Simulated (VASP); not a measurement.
Input of a VASP 6.6.1 run:

Contents of INCAR:

```
SYSTEM = Ba7Ti8SiO24
PREC = Accurate ; ENCUT = 520
EDIFF = 1E-6 ; ISMEAR = -1
SIGMA = 0.05 ; LREAL = Auto
LASPH = .TRUE. ; NELM = 120
ALGO = Normal ; ISIF = 2
LWAVE = .FALSE. ; LCHARG = .FALSE.
GGA = PS ; NBANDS = 183
NELECT = 312.0 ; ISYM = 0
GGA_COMPAT = .FALSE.
```

Contents of KPOINTS:

```
Automatic mesh
0
Gamma
  1 1 1
  0.25 0.25 0.25
```

Contents of POSCAR:

```
Ba7Ti8SiO24
1.0
    7.9404200000      0.0000000000      0.0000000000
    0.0000000000      7.9404200000      0.0000000000
    0.0000000000      0.0000000000      7.9404200000
Ba Si Ti O
7 1 8 24
Direct
    0.0135220000      0.9892600000      0.0030260000
    0.0066960000      0.9943930000      0.5012170000
    0.0109940000      0.5093060000      0.0015540000
    0.0114020000      0.5076870000      0.5033040000
    0.4917030000      0.9902720000      0.0006230000
    0.4933770000      0.9895280000      0.5017020000
    0.4924480000      0.5087900000      0.9998070000
    0.6129090000      0.3883190000      0.5028250000
    0.2582450000      0.2551840000      0.2766090000
    0.2588620000      0.2524530000      0.7511470000
    0.2631290000      0.7379830000      0.2577440000
    0.2621740000      0.7398550000      0.7462930000
    0.7664010000      0.2353940000      0.2378400000
    0.7663180000      0.2340840000      0.7638210000
    0.7465320000      0.7419790000      0.2759300000
    0.7492940000      0.7438870000      0.7514950000
    0.2785490000      0.2551650000      0.9844900000
    0.2137650000      0.2544640000      0.4971490000
    0.2437290000      0.7568610000      0.9981500000
    0.2432300000      0.7573760000      0.4955580000
    0.7265770000      0.2743110000      0.9996020000
    0.7642590000      0.2367520000      0.5011810000
    0.7439680000      0.7212180000      0.9839460000
    0.7457170000      0.7867720000      0.4959470000
    0.9917440000      0.2582860000      0.2332310000
    0.9921210000      0.2576320000      0.7658600000
    0.9799680000      0.7464340000      0.2494970000
    0.9838580000      0.7473760000      0.7435280000
    0.4997400000      0.2905450000      0.3339840000
    0.4991000000      0.2865640000      0.6711200000
    0.4939470000      0.7582690000      0.2417510000
    0.4913090000      0.7596050000      0.7523990000
    0.2553110000      0.0212320000      0.2508160000
    0.2527070000      0.0162150000      0.7443590000
    0.2420140000      0.5070880000      0.2425540000
    0.2420640000      0.5091680000      0.7541640000
    0.7420250000      0.0104040000      0.2327480000
    0.7440590000      0.0074610000      0.7655800000
    0.7137510000      0.5002660000      0.3313870000
    0.7110940000      0.5023940000      0.6686780000
```

Potentials or basis: VASP PAW PBE potentials, release 64 (Ba_sv, Si, Ti_sv, O).

Command:

```sh
$ cat potpaw_PBE.64/Ba_sv/POTCAR potpaw_PBE.64/Si/POTCAR potpaw_PBE.64/Ti_sv/POTCAR potpaw_PBE.64/O/POTCAR > POTCAR
$ mpirun -np 1 vasp_std > vasp.out
```

(1) Predict the largest force.

Answers

(1) 0.143 eV/Å.

Caveat: the cell carries a net charge on a neutralising background, which shifts energy and pressure; the PAW data sets were made with another functional, which shifts forces and pressure a little.

Timing: the PBEsol single point behind this (40 atoms in its input) needed 19 min on one MPI rank of Intel Xeon (Emerald Rapids). The host was shared, so the time is rough.
